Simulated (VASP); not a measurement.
Wanted: the native input for a VASP 6.6.1 run.

```
Task                   : single point
Functional             : PBE
Potentials or basis    : VASP PAW PBE potentials, release 64 (Na_pv, Os)
Cutoff                 : 600 eV
k mesh                 : 4 × 4 × 4
Occupations            : gaussian, width 0.1 eV
Spin                   : collinear spin
Starting moments       : [0.0, 0.0, 0.0, 0.0, 0.0, 1.0, 1.0, 1.0] μB
Dipole correction      : no
Further INCAR settings : ALGO = Normal; EDIFF = 1e-06; NBANDS = 44
```

The structure of Na5Os3 lies in POSCAR:

```
Na5Os3
1.0
   -3.2875951900      3.2875951900      3.2875951900
    3.2875951900     -3.2875951900      3.2875951900
    3.2875951900      3.2875951900     -3.2875951900
Na Os
5 3
Direct
    0.0000000000      0.0000000000      0.0000000000
    0.0000000000      0.0000000000      0.5000000000
    0.0000000000      0.5000000000      0.0000000000
    0.5000000000      0.0000000000      0.0000000000
    0.5000000000      0.5000000000      0.5000000000
    0.0000000000      0.5000000000      0.5000000000
    0.5000000000      0.5000000000      0.0000000000
    0.5000000000      0.0000000000      0.5000000000
```

The cell was generated, and may not be a known phase.

These files were run (other wordings do the same):

INCAR

```
SYSTEM = Na5Os3
ALGO = Normal
EDIFF = 1E-6
ENCUT = 600
GGA = PE
GGA_COMPAT = .FALSE.
ISIF = 2
ISMEAR = 0
ISPIN = 2
LASPH = .TRUE.
LCHARG = .FALSE.
LMAXMIX = 4
LORBIT = 11
LREAL = .FALSE.
LWAVE = .FALSE.
MAGMOM = 0 0 0 0 0 1 1 1
NBANDS = 44
NELM = 200
PREC = Accurate
SIGMA = 0.1
```

KPOINTS

```
k-points
0
G
  4 4 4
  0 0 0
```

Potentials or basis: VASP PAW PBE potentials, release 64 (Na_pv, Os).

The run is started by

```bash
$ cat potpaw_PBE.64/Na_pv/POTCAR potpaw_PBE.64/Os/POTCAR > POTCAR
$ mpirun -np 1 vasp_std > vasp.out
```

It gave:

| Property | Result |
| --- | --- |
| Pressure | 5.0 GPa |
| Net moment | 5.63 μB per cell |
| Site moments | Na -0.02, -0.01 (each value once); Os +1.80 μB |
| Valence electrons inside the program's atomic spheres | Na 6.10, 6.17 (each value once); Os 6.75 |

Caveat: the cell stands under pressure.

Wall time 4.8 min on 1 thread of Intel Xeon 8259CL, with other jobs on the host, peak memory 0.45 GiB.
